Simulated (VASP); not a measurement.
# BaLuSbF (P4/nmm) in VASP: single point with PBE

Aim: the single point of BaLuSbF with PBE.

Everything below comes from runs of VASP 6.6.1. Logs are shortened: lines on timing, memory, paths and dates and some standing lists are left out, and cuts for length are marked.

**1. The cell of the first run**

Symmetry: P4/nmm, No. 129, tetragonal system. The conventional cell has a = 4.535 Å, b = 4.535 Å, c = 9.645 Å, α = 90.00°, β = 90.00°, γ = 90.00°. Within 3.7 Å of Ba (site symmetry 4mm) lie 4 F at 2.65 Å and 4 Sb at 3.62 Å. Lu (site symmetry -4m2) has 4 Sb at 2.89 Å and 4 Lu at 3.21 Å within 3.8 Å. Sb (site symmetry 4mm) has 4 Lu at 2.89 Å and 4 Ba at 3.62 Å and 4 F at 3.79 Å within 3.8 Å. Within 3.5 Å of F (site symmetry -4m2) lie 4 Ba at 2.65 Å and 4 F at 3.21 Å.

**2. Single point, PBE**

File INCAR:

```
SYSTEM = BaLuSbF
PREC = Accurate
ENCUT = 700
EDIFF = 1E-6
ISMEAR = -1
SIGMA = 0.1
LREAL = .FALSE.
LASPH = .TRUE.
NELM = 120
ALGO = Normal
ISIF = 2
LWAVE = .FALSE.
LCHARG = .TRUE.
GGA = PE
LELF = .TRUE.
LVHAR = .TRUE.
NBANDS = 67
GGA_COMPAT = .FALSE.
```

File KPOINTS:

```
regular mesh
0
G
  4 4 2
  0 0 0
```

File POSCAR:

```
BaLuSbF
1.0
    4.5345420000      0.0000000000      0.0000000000
    0.0000000000      4.5345420000      0.0000000000
    0.0000000000      0.0000000000      9.6450120000
Ba Lu Sb F
2 2 2 2
Direct
    0.2500000000      0.2500000000      0.3586500000
    0.7500000000      0.7500000000      0.6413500000
    0.2500000000      0.7500000000      0.0000000000
    0.7500000000      0.2500000000      0.0000000000
    0.2500000000      0.2500000000      0.8148600000
    0.7500000000      0.7500000000      0.1851400000
    0.2500000000      0.7500000000      0.5000000000
    0.7500000000      0.2500000000      0.5000000000
```

Potentials or basis: VASP PAW PBE potentials, release 64 (Ba_sv, Lu, Sb_d_GW, F).

Run with:

```console
> cat potpaw_PBE.64/Ba_sv/POTCAR potpaw_PBE.64/Lu/POTCAR potpaw_PBE.64/Sb_d_GW/POTCAR potpaw_PBE.64/F/POTCAR > POTCAR
> mpirun -np 1 vasp_std > vasp.out
```

OUTCAR:

```text
SYSTEM = BaLuSbF
   PREC = Accurate
   ENCUT = 700
   EDIFF = 1E-6
   ISMEAR = -1
   LREAL = .FALSE.
   LASPH = .TRUE.
   NELM = 120
   ISIF = 2
   GGA = PE

 ion  position               nearest neighbor table
   1  0.250  0.250  0.359-   7 2.65   8 2.65   7 2.65   8 2.65   6 3.62   6 3.62   6 3.62   6 3.62
                             4 4.14   3 4.14   4 4.14   3 4.14   2 4.21   2 4.21   2 4.21   2 4.21
   2  0.750  0.750  0.641-   7 2.65   8 2.65   8 2.65   7 2.65   5 3.62   5 3.62   5 3.62   5 3.62
                             3 4.14   4 4.14   4 4.14   3 4.14   1 4.21   1 4.21   1 4.21   1 4.21
   3  0.250  0.750  0.000-   5 2.89   6 2.89   5 2.89   6 2.89   4 3.21   4 3.21   4 3.21   4 3.21
                             2 4.14   1 4.14   2 4.14   1 4.14
   4  0.750  0.250  0.000-   5 2.89   6 2.89   6 2.89   5 2.89   3 3.21   3 3.21   3 3.21   3 3.21
                             1 4.14   2 4.14   2 4.14   1 4.14
   5  0.250  0.250  0.815-   3 2.89   4 2.89   3 2.89   4 2.89   2 3.62   2 3.62   2 3.62   2 3.62

   6  0.750  0.750  0.185-   3 2.89   4 2.89   4 2.89   3 2.89   1 3.62   1 3.62   1 3.62   1 3.62

   7  0.250  0.750  0.500-   1 2.65   2 2.65   1 2.65   2 2.65
   8  0.750  0.250  0.500-   1 2.65   2 2.65   2 2.65   1 2.65

  LATTYP: Found a simple tetragonal cell.
 ALAT       =     4.5345420000
 C/A-ratio  =     2.1270090783

  Lattice vectors:

 A1 = (   4.5345420000,   0.0000000000,   0.0000000000)
 A2 = (   0.0000000000,   4.5345420000,   0.0000000000)
 A3 = (   0.0000000000,   0.0000000000,   9.6450120000)

Analysis of symmetry for initial positions (statically):
=====================================================================
 Subroutine PRICEL returns:
 Original cell was already a primitive cell.

 Routine SETGRP: Setting up the symmetry group for a
 simple tetragonal supercell.

 Subroutine GETGRP returns: Found 16 space group operations
 (whereof  4 operations were pure point group operations)
 out of a pool of 16 trial point group operations.

The static configuration has the point symmetry C_2h.
 The point group associated with its full space group is D_4h.

Analysis of symmetry for dynamics (positions and initial velocities):
=====================================================================
 Subroutine PRICEL returns:
 Original cell was already a primitive cell.

 Routine SETGRP: Setting up the symmetry group for a
 simple tetragonal supercell.

 Subroutine GETGRP returns: Found 16 space group operations
 (whereof  4 operations were pure point group operations)
 out of a pool of 16 trial point group operations.

The dynamic configuration has the point symmetry C_2h.
 The point group associated with its full space group is D_4h.

 Subroutine INISYM returns: Found 16 space group operations
 (whereof  4 operations are pure point group operations),
 and found     1 'primitive' translations

----------------------------------------------------------------------------------------

                                     Primitive cell

  volume of cell :     198.3214

  direct lattice vectors                    reciprocal lattice vectors
     4.534542000  0.000000000  0.000000000     0.220529438  0.000000000  0.000000000
     0.000000000  4.534542000  0.000000000     0.000000000  0.220529438  0.000000000
     0.000000000  0.000000000  9.645012000     0.000000000  0.000000000  0.103680535

  length of vectors
     4.534542000  4.534542000  9.645012000     0.220529438  0.220529438  0.103680535

  position of ions in fractional coordinates (direct lattice)
     0.250000000  0.250000000  0.358650000
     0.750000000  0.750000000  0.641350000
     0.250000000  0.750000000  0.000000000
     0.750000000  0.250000000  0.000000000
     0.250000000  0.250000000  0.814860000
     0.750000000  0.750000000  0.185140000
     0.250000000  0.750000000  0.500000000
     0.750000000  0.250000000  0.500000000

  ion indices of the primitive-cell ions
   primitive index   ion index
                 1           1
                 2           2
                 3           3
                 4           4
                 5           5
                 6           6
                 7           7
                 8           8

----------------------------------------------------------------------------------------

 KPOINTS: regular mesh

Automatic generation of k-mesh.
 Grid dimensions read from file:
 generate k-points for:    4    4    2

 Generating k-lattice:

  Cartesian coordinates                     Fractional coordinates (reciprocal lattice)
     0.055132360  0.000000000  0.000000000     0.250000000  0.000000000  0.000000000
     0.000000000  0.055132360  0.000000000     0.000000000  0.250000000  0.000000000
     0.000000000  0.000000000  0.051840267     0.000000000  0.000000000  0.500000000

  Length of vectors
     0.055132360  0.055132360  0.051840267

  Shift w.r.t. Gamma in fractional coordinates (k-lattice)
     0.000000000  0.000000000  0.000000000

 Subroutine IBZKPT returns following result:
 ===========================================

 Found     12 irreducible k-points:

 Following reciprocal coordinates:
            Coordinates               Weight
  0.000000  0.000000  0.000000      1.000000
  0.250000  0.000000  0.000000      4.000000
  0.500000  0.000000  0.000000      2.000000
  0.250000  0.250000  0.000000      4.000000
  0.500000  0.250000  0.000000      4.000000
  0.500000  0.500000  0.000000      1.000000
  0.000000  0.000000  0.500000      1.000000
  0.250000  0.000000  0.500000      4.000000
  0.500000  0.000000  0.500000      2.000000
  0.250000  0.250000  0.500000      4.000000
  0.500000  0.250000  0.500000      4.000000
  0.500000  0.500000  0.500000      1.000000
   k-points           NKPTS =     12   k-points in BZ     NKDIM =     12   number of bands    NBANDS=     67
   number of dos      NEDOS =    301   number of ions     NIONS =      8
   total plane-waves  NPLWV = 134400
   dimension x,y,z NGX =    40 NGY =   40 NGZ =   84
   dimension x,y,z NGXF=    80 NGYF=   80 NGZF=  168
   ions per type =               2   2   2   2
   NGX,Y,Z   is equivalent  to a cutoff of  14.66, 14.66, 14.48 a.u.
   NGXF,Y,Z  is equivalent  to a cutoff of  29.33, 29.33, 28.96 a.u.
 SYSTEM =  BaLuSbF
   PREC   = accura    normal or accurate (medium, high low for compatibility)
   ISTART =      0    job   : 0-new  1-cont  2-samecut
   ICHARG =      2    charge: 1-file 2-atom 10-const
   ISPIN  =      1    spin polarized calculation?
   LNONCOLLINEAR =      F non collinear calculations
   LSORBIT =      F    spin-orbit coupling
   LASPH  =      T    aspherical Exc in radial PAW
   ENCUT  =  700.0 eV  51.45 Ry    7.17 a.u.   9.78  9.78 20.81*2*pi/ulx,y,z
   NELM   =    120;   NELMIN=  2; NELMDL= -5     # of ELM steps
   EDIFF  = 0.1E-05   stopping-criterion for ELM
   LREAL  =      F    real-space projection
   EDIFFG = 0.1E-04   stopping-criterion for IOM
   NSW    =      0    number of steps for IOM
   IBRION =     -1    ionic relax: 0-MD 1-quasi-New 2-CG
   NFREE  =      0    steps in history (QN), initial steepest desc. (CG)
   ISIF   =      2    stress and relaxation
   ISYM   =      2    0-nonsym 1-usesym 2-fastsym
   POTIM  = 0.5000    time-step for ionic-motion
   TEBEG  =    0.0;   TEEND  =   0.0 temperature during run
   PSTRESS=    0.0 pullay stress
   NELECT =     114.0000    total number of electrons
   NUPDOWN=      -1.0000    fix difference up-down
   EMIN   =  10.00;   EMAX   =-10.00  energy-range for DOS
   EFERMI =   0.00;   METHOD = LEGACY
   ISMEAR =    -1;   SIGMA  =   0.10  broadening in eV -4-tet -1-fermi 0-gaus
   EFERMI_NEDOS =   21; number of points for ismear=-14 and -15
   IALGO  =     38    algorithm
   IMIX   =      4    mixing-type and parameters
     AMIX     =   0.40;   BMIX     =  1.00
     AMIX_MAG =   1.60;   BMIX_MAG =  1.00
  volume/ion in A,a.u.               =      24.79       167.29
  Fermi-wavevector in a.u.,A,eV,Ry     =   1.361194  2.572283 25.209528  1.852848
  Thomas-Fermi vector in A             =   2.487791
   LORBIT       =      0    0 simple, 1 ext, 2 COOP (PROOUT), +10 PAW based schemes
   GGA     = PE    functional components
   LHFCALC =     F    Hartree Fock is set to
   AEXX    =    0.0000 exact exchange contribution
   IVDW    =     0    specifies the selected vdW correction
   LEPSILON=     F    determine dielectric tensor
   LRPA    =     F    only Hartree local field effects (RPA)
 non-spin polarized calculation
  energy-cutoff  :      700.00
  volume of cell :      198.32
 maximum number of plane-waves:      8376
 NGX is ok and might be reduce to    40

 number of electron     113.9999996 magnetization

 Free energy of the ion-electron system (eV)
  ---------------------------------------------------
  ext. energy  EPLUGINS =         0.00000000
  ---------------------------------------------------
  free energy    TOTEN  =       -39.54083124 eV

  energy without entropy =      -39.35851887  energy(sigma->0) =      -39.44967506

 E-fermi :   4.0171     XC(G=0): -10.0271

 val. band max:        3.9422360058   @ k =   0.5000   0.2500   0.5000
 cond. band min:       4.0488933042   @ k =   0.2500   0.2500   0.5000
 fundamental gap:      0.1066572984
 Fermi energy:         4.0170847175

 k-point     1 :       0.0000    0.0000    0.0000
  band No.  band energies     occupation
      1     -52.2142      2.00000
      2     -52.1595      2.00000
      3     -24.4481      2.00000
      4     -24.4481      2.00000
      5     -24.4158      2.00000
      6     -24.4158      2.00000
[... 59 lines left out ...]
     66       8.1931      0.00000
     67       8.4985      0.00000

 k-point     2 :       0.2500    0.0000    0.0000
  band No.  band energies     occupation
      1     -52.2061      2.00000
      2     -52.1675      2.00000
      3     -24.4421      2.00000
      4     -24.4380      2.00000
      5     -24.4193      2.00000
      6     -24.4186      2.00000
[... 689 lines left out ...]
     66       7.9326      0.00000
     67       8.1210      0.00000

 k-point    12 :       0.5000    0.5000    0.5000
  band No.  band energies     occupation
      1     -52.1865      2.00000
      2     -52.1865      2.00000
      3     -24.4277      2.00000
      4     -24.4277      2.00000
      5     -24.3979      2.00000
      6     -24.3979      2.00000
[... 59 lines left out ...]
     66       8.6325      0.00000
     67       8.8881      0.00000

------------------------ aborting loop because EDIFF is reached ----------------------------------------

  FORCE on cell =-STRESS in cart. coord.  units (eV):
  Direction    XX          YY          ZZ          XY          YZ          ZX
  --------------------------------------------------------------------------------------
  -------------------------------------------------------------------------------------
  Total       12.2300168     12.2300168     10.1483852      0.0000000     -0.0000000      0.0000000
  in kB       98.8025163     98.8025163     81.9856598      0.0000000     -0.0000000      0.0000000
  external PRESSURE =      93.1968975 kB  Pullay stress =       0.0000000 kB

 VOLUME and BASIS-vectors are now :
 -----------------------------------------------------------------------------
  energy-cutoff  :      700.00
  volume of cell :      198.32
      direct lattice vectors                 reciprocal lattice vectors
     4.534542000  0.000000000  0.000000000     0.220529438  0.000000000  0.000000000
     0.000000000  4.534542000  0.000000000     0.000000000  0.220529438  0.000000000
     0.000000000  0.000000000  9.645012000     0.000000000  0.000000000  0.103680535

 POSITION                                       TOTAL-FORCE (eV/Angst)
 -----------------------------------------------------------------------------------
      1.13364      1.13364      3.45918        -0.000000      0.000000      0.214782
      3.40091      3.40091      6.18583        -0.000000      0.000000     -0.214782
      1.13364      3.40091      0.00000        -0.000000     -0.000000     -0.000000
      3.40091      1.13364      0.00000         0.000000     -0.000000     -0.000000
      1.13364      1.13364      7.85933        -0.000000      0.000000     -0.967883
      3.40091      3.40091      1.78568        -0.000000      0.000000      0.967883
      1.13364      3.40091      4.82251        -0.000000      0.000000     -0.000000
      3.40091      1.13364      4.82251         0.000000      0.000000     -0.000000
 -----------------------------------------------------------------------------------
    total drift:                               -0.000000      0.000000      0.000000

  FREE ENERGIE OF THE ION-ELECTRON SYSTEM (eV)
  ---------------------------------------------------
  free  energy   TOTEN  =       -39.5408312448 eV

  energy  without entropy=      -39.3585188695  energy(sigma->0) =      -39.44967506
```

Run time: 10 min. Hardware: 1 thread of AMD EPYC 7R43 (Zen 3), shared host; peak memory 0.49 GiB.

What came out:

```
Free energy            : -39.5408 eV
Pressure               : 9.3 GPa
Largest force          : 0.968 eV/Å
Band gap on the k mesh : zero (bands 57 and 58 overlap by 1.34 eV)
```

Forces in eV/Å, atoms in the order of the input:
```
Ba   0.000  0.000  0.215
Ba   0.000  0.000 -0.215
Lu   0.000  0.000  0.000
Lu   0.000  0.000  0.000
Sb   0.000  0.000 -0.968
Sb   0.000  0.000  0.968
F    0.000  0.000  0.000
F    0.000  0.000  0.000
```

Caveat: the cell stands under pressure; spin-orbit coupling is left out, which moves the levels of the heavy elements.

The gap in the log of VASP goes by the Fermi energy; the results here count the filled bands.